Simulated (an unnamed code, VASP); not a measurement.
Two plane-wave programs on Pd

```
CELL_PARAMETERS angstrom
2.75050 0.00000 0.00000
0.00000 2.75050 0.00000
0.00000 0.00000 3.88980
ATOMIC_POSITIONS crystal
Pd 0.00000 0.00000 0.00000
Pd 0.50000 0.50000 0.50000
```

Alike in both runs: task relaxation of cell and atoms; functional PBEsol; k mesh 11 × 11 × 8; occupations fermi-dirac, width 0.05 eV; collinear spin.

```csv
,VASP,unnamed code
version,VASP 6.6.1,unnamed code
potentials or method,"VASP PAW PBE potentials, release 64 (Pd)","plane waves (420 eV) with PAW, scalar-relativistic"
plane-wave cutoff (eV),500,420
valence electrons in the cell,20,36
```

|  | VASP | unnamed code | unnamed code less VASP |
| --- | --- | --- | --- |
| net moment per atom (μB) | 0.00 | 0.00 | 0.000 |
| relaxed volume (Å³/atom) | 14.53 | 14.56 | +0.025 |
| relaxed length of the cell vector where the two differ most in proportion (Å) | 2.743 | 2.746 | +0.0030 |

VASP's potentials were made for PBE, not for PBEsol, and the unnamed code warns of the same on its side. VASP's potentials hold 20 valence electrons a cell and the unnamed code's 36, so a difference there can come from the potentials and not from the codes. The unnamed code's warnings: seeded moment not kept.
